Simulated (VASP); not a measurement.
# As (Pm-3m) in VASP: settings compared

The runs below take As through single point, with B3LYP, r2SCAN0, PBE0, PBEsol-based global hybrid with 25 % exact exchange.

All numbers are computed with VASP 6.6.1; they aren't measurements. Logs are shortened: lines on timing, memory, paths and dates and some standing lists are left out, and cuts for length are marked.

## (1) The cell of the first run

Symmetry: Pm-3m, No. 221, cubic system. Conventional cell: a = 2.704 Å, b = 2.704 Å, c = 2.704 Å, α = 90.00°, β = 90.00°, γ = 90.00°. As (site symmetry m-3m) has 6 As at 2.70 Å within 3.6 Å.

This isn't the form of As at room conditions, which is rhombohedral.

## (2) Single point, B3LYP

POSCAR reads:

```
As
1.0
    2.7036817444      0.0000000000      0.0000000000
    0.0000000000      2.7036817444      0.0000000000
    0.0000000000      0.0000000000      2.7036817444
As
1
Direct
    0.5000000000      0.5000000000      0.5000000000
```

INCAR.step1 reads:

```
SYSTEM = As
PREC     = Accurate       ! precision mode
ENCUT    = 450            ! plane-wave cutoff, eV
EDIFF    = 1E-5           ! SCF threshold, eV
ISMEAR   = -1             ! smearing method
SIGMA    = 0.05           ! smearing width, eV
LREAL    = .False.        ! projectors in reciprocal space
LASPH    = .True.         ! aspherical terms in the spheres
NELM     = 300            ! most SCF steps
ALGO     = All            ! electronic algorithm
ISIF     = 2              ! what is computed and relaxed
LWAVE    = .True.         ! write WAVECAR
LCHARG   = .False.        ! write CHGCAR
GGA      = PE             ! functional
NBANDS   = 8              ! bands
GGA_COMPAT= .False.      
ISEARCH  = 1            
KPAR     = 4
```

INCAR.step2 reads:

```
SYSTEM = As
PREC     = Accurate       ! precision mode
ENCUT    = 450            ! plane-wave cutoff, eV
EDIFF    = 1E-6           ! SCF threshold, eV
ISMEAR   = -1             ! smearing method
SIGMA    = 0.05           ! smearing width, eV
LREAL    = .False.        ! projectors in reciprocal space
LASPH    = .True.         ! aspherical terms in the spheres
NELM     = 300            ! most SCF steps
ALGO     = All            ! electronic algorithm
ISIF     = 2              ! what is computed and relaxed
LWAVE    = .False.        ! write WAVECAR
LCHARG   = .False.        ! write CHGCAR
GGA      = B3             ! functional
LHFCALC  = .True.         ! exact exchange
AEXX     = 0.2            ! exact-exchange fraction
AGGAX    = 0.72         
AGGAC    = 0.81         
ALDAC    = 0.19         
PRECFOCK = Normal       
ISTART   = 1            
NBANDS   = 8              ! bands
GGA_COMPAT= .False.      
ISEARCH  = 1            
KPAR     = 4
```

KPOINTS reads:

```
regular mesh
0
Gamma
  5 5 5
  0 0 0
```

Potentials or basis: VASP PAW PBE potentials, release 64 (As).

Command:

```bash
> cat potpaw_PBE.64/As/POTCAR > POTCAR
> cp INCAR.step1 INCAR
> mpirun -np 4 vasp_std > vasp.out
> cp INCAR.step2 INCAR
> mpirun -np 4 vasp_std > vasp.out
```

OUTCAR:

```text
SYSTEM = As
   PREC = Accurate
   ENCUT = 450
   EDIFF = 1E-6
   ISMEAR = -1
   LREAL = .False.
   LASPH = .True.
   NELM = 300
   ISIF = 2
   GGA = B3
   LHFCALC = .True.
   AEXX = 0.2
   PRECFOCK = Normal
   ISTART = 1

 ion  position               nearest neighbor table
   1  0.500  0.500  0.500-

  LATTYP: Found a simple cubic cell.
 ALAT       =     2.7036817444

  Lattice vectors:

 A1 = (   2.7036817444,   0.0000000000,   0.0000000000)
 A2 = (   0.0000000000,   2.7036817444,   0.0000000000)
 A3 = (   0.0000000000,   0.0000000000,   2.7036817444)

Analysis of symmetry for initial positions (statically):
=====================================================================
 Subroutine PRICEL returns:
 Original cell was already a primitive cell.

 Routine SETGRP: Setting up the symmetry group for a
 simple cubic supercell.

 Subroutine GETGRP returns: Found 48 space group operations
 (whereof 48 operations were pure point group operations)
 out of a pool of 48 trial point group operations.

The static configuration has the point symmetry O_h .

Analysis of symmetry for dynamics (positions and initial velocities):
=====================================================================
 Subroutine PRICEL returns:
 Original cell was already a primitive cell.

 Routine SETGRP: Setting up the symmetry group for a
 simple cubic supercell.

 Subroutine GETGRP returns: Found 48 space group operations
 (whereof 48 operations were pure point group operations)
 out of a pool of 48 trial point group operations.

The dynamic configuration has the point symmetry O_h .

 Subroutine INISYM returns: Found 48 space group operations
 (whereof 48 operations are pure point group operations),
 and found     1 'primitive' translations

----------------------------------------------------------------------------------------

                                     Primitive cell

  volume of cell :      19.7636

  direct lattice vectors                    reciprocal lattice vectors
     2.703681744  0.000000000  0.000000000     0.369866018  0.000000000  0.000000000
     0.000000000  2.703681744  0.000000000     0.000000000  0.369866018  0.000000000
     0.000000000  0.000000000  2.703681744     0.000000000  0.000000000  0.369866018

  length of vectors
     2.703681744  2.703681744  2.703681744     0.369866018  0.369866018  0.369866018

  position of ions in fractional coordinates (direct lattice)
     0.500000000  0.500000000  0.500000000

  ion indices of the primitive-cell ions
   primitive index   ion index
                 1           1

----------------------------------------------------------------------------------------

 KPOINTS: regular mesh

Automatic generation of k-mesh.
 Grid dimensions read from file:
 generate k-points for:    5    5    5

 Generating k-lattice:

  Cartesian coordinates                     Fractional coordinates (reciprocal lattice)
     0.073973204  0.000000000  0.000000000     0.200000000  0.000000000  0.000000000
     0.000000000  0.073973204  0.000000000     0.000000000  0.200000000  0.000000000
     0.000000000  0.000000000  0.073973204     0.000000000  0.000000000  0.200000000

  Length of vectors
     0.073973204  0.073973204  0.073973204

  Shift w.r.t. Gamma in fractional coordinates (k-lattice)
     0.000000000  0.000000000  0.000000000

 Subroutine IBZKPT returns following result:
 ===========================================

 Found     10 irreducible k-points:

 Following reciprocal coordinates:
            Coordinates               Weight
  0.000000  0.000000  0.000000      1.000000
  0.200000  0.000000  0.000000      6.000000
  0.400000  0.000000  0.000000      6.000000
  0.200000  0.200000  0.000000     12.000000
  0.400000  0.200000  0.000000     24.000000
  0.400000  0.400000  0.000000     12.000000
  0.200000  0.200000  0.200000      8.000000
  0.400000  0.200000  0.200000     24.000000
  0.400000  0.400000  0.200000     24.000000
  0.400000  0.400000  0.400000      8.000000
   k-points           NKPTS =     10   k-points in BZ     NKDIM =    125   number of bands    NBANDS=      8
   number of dos      NEDOS =    301   number of ions     NIONS =      1
   total plane-waves  NPLWV =   8000
   dimension x,y,z NGX =    20 NGY =   20 NGZ =   20
   dimension x,y,z NGXF=    40 NGYF=   40 NGZF=   40
   ions per type =               1
   NGX,Y,Z   is equivalent  to a cutoff of  12.30, 12.30, 12.30 a.u.
   NGXF,Y,Z  is equivalent  to a cutoff of  24.60, 24.60, 24.60 a.u.
 SYSTEM =  As
   PREC   = accura    normal or accurate (medium, high low for compatibility)
   ISTART =      1    job   : 0-new  1-cont  2-samecut
   ICHARG =      0    charge: 1-file 2-atom 10-const
   ISPIN  =      1    spin polarized calculation?
   LNONCOLLINEAR =      F non collinear calculations
   LSORBIT =      F    spin-orbit coupling
   LASPH  =      T    aspherical Exc in radial PAW
   ENCUT  =  450.0 eV  33.07 Ry    5.75 a.u.   4.68  4.68  4.68*2*pi/ulx,y,z
   NELM   =    300;   NELMIN=  2; NELMDL=  0     # of ELM steps
   EDIFF  = 0.1E-05   stopping-criterion for ELM
   LREAL  =      F    real-space projection
   EDIFFG = 0.1E-04   stopping-criterion for IOM
   NSW    =      0    number of steps for IOM
   IBRION =     -1    ionic relax: 0-MD 1-quasi-New 2-CG
   NFREE  =      0    steps in history (QN), initial steepest desc. (CG)
   ISIF   =      2    stress and relaxation
   ISYM   =      3    0-nonsym 1-usesym 2-fastsym
   POTIM  = 0.5000    time-step for ionic-motion
   TEBEG  =    0.0;   TEEND  =   0.0 temperature during run
   PSTRESS=    0.0 pullay stress
   NELECT =       5.0000    total number of electrons
   NUPDOWN=      -1.0000    fix difference up-down
   EMIN   =  10.00;   EMAX   =-10.00  energy-range for DOS
   EFERMI =   0.00;   METHOD = LEGACY
   ISMEAR =    -1;   SIGMA  =   0.05  broadening in eV -4-tet -1-fermi 0-gaus
   EFERMI_NEDOS =   21; number of points for ismear=-14 and -15
   IALGO  =     58    algorithm
   IMIX   =      4    mixing-type and parameters
     AMIX     =   0.40;   BMIX     =  1.00
     AMIX_MAG =   1.60;   BMIX_MAG =  1.00
  volume/ion in A,a.u.               =      19.76       133.37
  Fermi-wavevector in a.u.,A,eV,Ry     =   1.035403  1.956627 14.586243  1.072059
  Thomas-Fermi vector in A             =   2.169744
   LORBIT       =      0    0 simple, 1 ext, 2 COOP (PROOUT), +10 PAW based schemes
   GGA     = B3    functional components
   LHFCALC =     T    Hartree Fock is set to
   PRECFOCK=normal    Normal, Fast or Accurate (Low or Medium for compatibility)
   ENCUT4O =  -1.0   cutoff for four orbital integrals eV
   NKREDX  =     1    reduce k-point grid by
   NKREDY  =     1    reduce k-point grid by
   NKREDZ  =     1    reduce k-point grid by
   AEXX    =    0.2000 exact exchange contribution
   HFSCREEN=    0.0000 screening length (either q_TF or 0.3 A-1)
   HFSCREENC=   0.0000 screening length for correlation (either q_TF or 0.3 A-1)
   ENCUTFOCK=  -1.0 apply spherical cutoff to Coloumb kernel
   IVDW    =     0    specifies the selected vdW correction
   LEPSILON=     F    determine dielectric tensor
   LRPA    =     F    only Hartree local field effects (RPA)
 non-spin polarized calculation
  energy-cutoff  :      450.00
  volume of cell :       19.76
 maximum number of plane-waves:       441
 NGX is ok and might be reduce to    20
   NGX =  9   NGY =  9   NGZ =  9

 number of electron       5.0000001 magnetization

 Free energy of the ion-electron system (eV)
  ---------------------------------------------------
  ext. energy  EPLUGINS =         0.00000000
  ---------------------------------------------------
  free energy    TOTEN  =        -4.86467922 eV

  energy without entropy =       -4.86278708  energy(sigma->0) =       -4.86373315

 E-fermi :   6.0680     XC(G=0):  -8.2181

 val. band max:        5.8973000187   @ k =   0.2000   0.2000   0.0000
 cond. band min:       6.4442381953   @ k =   0.2000   0.2000   0.2000
 fundamental gap:      0.5469381766
 Fermi energy:         6.0679704605

 k-point     1 :       0.0000    0.0000    0.0000
  band No.  band energies     occupation
      1     -10.6721      2.00000
      2      10.8528      0.00000
      3      10.8535      0.00000
      4      10.8642      0.00000
      5      15.4547      0.00000
      6      15.4608      0.00000
      7      17.8947      0.00000
      8      32.2598      0.00000

 k-point     2 :       0.2000    0.0000    0.0000
  band No.  band energies     occupation
      1      -9.8921      2.00000
      2       4.7086      2.00000
      3      11.5455      0.00000
      4      11.5503      0.00000
      5      16.1428      0.00000
      6      17.7927      0.00000
      7      22.7853      0.00000
      8      27.0229      0.00000

 k-point     3 :       0.4000    0.0000    0.0000
  band No.  band energies     occupation
      1      -7.9048      2.00000
      2      -0.7985      2.00000
      3      13.0476      0.00000
      4      13.0478      0.00000
      5      17.8049      0.00000
      6      20.1650      0.00000
      7      22.7005      0.00000
      8      22.7013      0.00000

 k-point     4 :       0.2000    0.2000    0.0000
  band No.  band energies     occupation
      1      -9.1111      2.00000
      2       5.1785      2.00000
      3       5.8973      1.93757
      4      12.2333      0.00000
      5      17.6252      0.00000
      6      20.5689      0.00000
      7      23.2149      0.00000
      8      24.7009      0.00000

 k-point     5 :       0.4000    0.2000    0.0000
  band No.  band energies     occupation
      1      -7.1128      2.00000
      2      -0.0531      2.00000
      3       7.8553      0.00000
      4      13.6883      0.00000
      5      15.9480      0.00000
      6      19.9063      0.00000
      7      23.3518      0.00000
      8      24.3580      0.00000

 k-point     6 :       0.4000    0.4000    0.0000
  band No.  band energies     occupation
      1      -5.0499      2.00000
      2       1.5133      2.00000
      3       1.9588      2.00000
      4      11.1289      0.00000
      5      15.0441      0.00000
      6      22.0592      0.00000
      7      24.7993      0.00000
      8      25.1025      0.00000

 k-point     7 :       0.2000    0.2000    0.2000
  band No.  band energies     occupation
      1      -8.3303      2.00000
      2       5.8649      1.96762
      3       6.4442      0.00103
      4       7.6299      0.00000
      5      20.2272      0.00000
      6      21.9139      0.00000
      7      21.9192      0.00000
      8      23.9014      0.00000

 k-point     8 :       0.4000    0.2000    0.2000
  band No.  band energies     occupation
      1      -6.3220      2.00000
      2       0.6891      2.00000
      3       8.0408      0.00000
      4       9.1867      0.00000
      5      16.2257      0.00000
      6      17.3469      0.00000
      7      23.0878      0.00000
      8      25.2885      0.00000

 k-point     9 :       0.4000    0.4000    0.2000
  band No.  band energies     occupation
      1      -4.2545      2.00000
      2       2.2058      2.00000
      3       2.6647      2.00000
      4      10.3014      0.00000
      5      11.8942      0.00000
      6      18.4927      0.00000
      7      18.8214      0.00000
      8      25.1623      0.00000

 k-point    10 :       0.4000    0.4000    0.4000
  band No.  band energies     occupation
      1      -2.1275      2.00000
      2       3.7300      2.00000
      3       3.7411      2.00000
      4       4.8433      2.00000
      5      13.3661      0.00000
      6      14.1371      0.00000
      7      14.1463      0.00000
      8      20.0767      0.00000

------------------------ aborting loop because EDIFF is reached ----------------------------------------

  FORCE on cell =-STRESS in cart. coord.  units (eV):
  Direction    XX          YY          ZZ          XY          YZ          ZX
  --------------------------------------------------------------------------------------
  -------------------------------------------------------------------------------------
  Total        0.7388169      0.7388169      0.7388169     -0.0000000     -0.0000000      0.0000000
  in kB       59.8936388     59.8936388     59.8936388     -0.0000000     -0.0000000      0.0000000
  external PRESSURE =      59.8936388 kB  Pullay stress =       0.0000000 kB

 VOLUME and BASIS-vectors are now :
 -----------------------------------------------------------------------------
  energy-cutoff  :      450.00
  volume of cell :       19.76
      direct lattice vectors                 reciprocal lattice vectors
     2.703681744  0.000000000  0.000000000     0.369866018  0.000000000  0.000000000
     0.000000000  2.703681744  0.000000000     0.000000000  0.369866018  0.000000000
     0.000000000  0.000000000  2.703681744     0.000000000  0.000000000  0.369866018

 POSITION                                       TOTAL-FORCE (eV/Angst)
 -----------------------------------------------------------------------------------
      1.35184      1.35184      1.35184         0.000000      0.000000      0.000000
 -----------------------------------------------------------------------------------
    total drift:                               -0.000000      0.000000      0.000000

  FREE ENERGIE OF THE ION-ELECTRON SYSTEM (eV)
  ---------------------------------------------------
  free  energy   TOTEN  =        -4.8646792233 eV

  energy  without entropy=       -4.8627870821  energy(sigma->0) =       -4.86373315
```

It took 2.7 min on 4 MPI ranks of Intel Xeon Platinum 8259CL at 2.50GHz (Skylake/Cascade Lake), shared host; peak memory 0.12 GiB.

Results:

| Item | Value |
| --- | --- |
| Free energy | -4.8647 eV |
| Pressure | 6.0 GPa |
| Band gap on the k mesh | zero (an odd number of electrons rules out a gap without spin polarisation) |

Caveat: the k points lie up to 0.46 Å⁻¹ apart, too coarse for converged energies and pressures of a metal; the PAW data sets were made with another functional, which shifts forces and pressure a little; an odd number of electrons without spin polarisation forces a metal; a magnetic or distorted state may lie lower.

## (3) Single point, r2SCAN0

POSCAR is that of step 2.

INCAR.step1 reads:

```
PREC = Accurate
ENCUT = 500
EDIFF = 1E-5
ISMEAR = -1
SIGMA = 0.05
LREAL = False
LASPH = True
NELM = 300
ALGO = All
ISIF = 2
LWAVE = True
LCHARG = False
NBANDS = 8
GGA = PE
GGA_COMPAT = False
ISEARCH = 1
KPAR = 4
```

INCAR.step2 reads:

```
PREC = Accurate
ENCUT = 500
EDIFF = 1E-6
ISMEAR = -1
SIGMA = 0.05
LREAL = False
LASPH = True
NELM = 300
ALGO = All
ISIF = 2
LWAVE = False
LCHARG = False
METAGGA = R2SCAN
LHFCALC = True
AEXX = 0.25
LMIXTAU = True
PRECFOCK = Normal
NBANDS = 8
ISTART = 1
GGA_COMPAT = False
ISEARCH = 1
KPAR = 4
```

KPOINTS reads:

```
regular mesh
0
Gamma
  5 5 5
```

Potentials or basis: VASP PAW PBE potentials, release 64 (As).

Command:

```bash
> cat potpaw_PBE.64/As/POTCAR > POTCAR
> cp INCAR.step1 INCAR
> mpirun -np 4 vasp_std > vasp.out
> cp INCAR.step2 INCAR
> mpirun -np 4 vasp_std > vasp.out
```

Run time: 73 s. Hardware: 4 MPI ranks of AMD EPYC 7R43 (Zen 3), shared host; peak memory 0.09 GiB.

The run converged. Its results:

| Item | Value |
| --- | --- |
| Free energy | -13.4953 eV |
| Pressure | -1.6 GPa |
| Band gap on the k mesh | zero (an odd number of electrons rules out a gap without spin polarisation) |

Levels at points of the mesh, in eV from the Fermi level:
| k point | band 1 | band 2 | band 3 | band 4 | band 5 |
| --- | --- | --- | --- | --- | --- |
| (0.00, 0.00, 0.00) | -17.69 | 5.10 | 5.10 | 5.10 | 9.65 |

Caveat: the k points lie up to 0.46 Å⁻¹ apart, too coarse for converged energies and pressures of a metal; the PAW data sets were made with another functional, which shifts forces and pressure a little; an odd number of electrons without spin polarisation forces a metal; a magnetic or distorted state may lie lower.

## (4) Single point, PBE0

POSCAR is that of step 3.

INCAR.step1 reads:

```
PREC     = Accurate       # precision mode
ENCUT    = 400            # plane-wave cutoff, eV
EDIFF    = 1E-5           # SCF threshold, eV
ISMEAR   = -1             # smearing method
SIGMA    = 0.05           # smearing width, eV
LREAL    = False          # projectors in reciprocal space
LASPH    = True           # aspherical terms in the spheres
NELM     = 120            # most SCF steps
ALGO     = Normal         # electronic algorithm
ISIF     = 2              # what is computed and relaxed
LWAVE    = True           # write WAVECAR
LCHARG   = False          # write CHGCAR
NBANDS   = 14             # bands
GGA      = PE             # functional
GGA_COMPAT= False
```

INCAR.step2 reads:

```
PREC     = Accurate       # precision mode
ENCUT    = 400            # plane-wave cutoff, eV
EDIFF    = 1E-6           # SCF threshold, eV
ISMEAR   = -1             # smearing method
SIGMA    = 0.05           # smearing width, eV
LREAL    = False          # projectors in reciprocal space
LASPH    = True           # aspherical terms in the spheres
NELM     = 120            # most SCF steps
ALGO     = Normal         # electronic algorithm
ISIF     = 2              # what is computed and relaxed
LWAVE    = False          # write WAVECAR
LCHARG   = False          # write CHGCAR
GGA      = PE             # functional
LHFCALC  = True           # exact exchange
AEXX     = 0.25           # exact-exchange fraction
PRECFOCK = Normal       
NBANDS   = 14             # bands
ISTART   = 1            
GGA_COMPAT= False
```

KPOINTS reads:

```
regular mesh
0
Gamma
  6 6 6
```

Potentials or basis: VASP PAW PBE potentials, release 64 (As_d).

Command:

```bash
> cat potpaw_PBE.64/As_d/POTCAR > POTCAR
> cp INCAR.step1 INCAR
> mpirun -np 1 vasp_std > vasp.out
> cp INCAR.step2 INCAR
> mpirun -np 1 vasp_std > vasp.out
```

Run time: 6.5 min. Hardware: 1 thread of Intel Xeon Platinum 8375C at 2.90GHz (Ice Lake), shared host; peak memory 0.12 GiB.

The run converged. Its results:

- Free energy: -6.0596 eV
- Pressure: -1.5 GPa
- Band gap on the k mesh: zero (an odd number of electrons rules out a gap without spin polarisation)

Levels at points of the mesh, in eV from the Fermi level:
```csv
k point,band 3,band 4,band 5,band 6,band 7,band 8,band 9,band 10,band 11,band 12
"(0.00, 0.00, 0.00)",-40.73,-40.73,-40.73,-17.64,4.65,4.65,4.65,9.09,9.09,11.23
"(0.50, 0.00, 0.00)",-40.76,-40.75,-40.73,-14.11,-8.79,7.27,7.27,12.16,14.90,15.86
"(0.50, 0.50, 0.00)",-40.76,-40.76,-40.70,-10.38,-5.80,-5.80,2.70,9.65,18.08,19.13
"(0.50, 0.50, 0.50)",-40.79,-40.70,-40.70,-6.02,-3.00,-3.00,-3.00,6.38,6.38,6.38
```

Caveat: the k points lie up to 0.39 Å⁻¹ apart, too coarse for converged energies and pressures of a metal; the PAW data sets were made with another functional, which shifts forces and pressure a little; an odd number of electrons without spin polarisation forces a metal; a magnetic or distorted state may lie lower.

(Part 1 of 2 ends here.)

The gap in the log of VASP goes by the Fermi energy; the results here count the filled bands.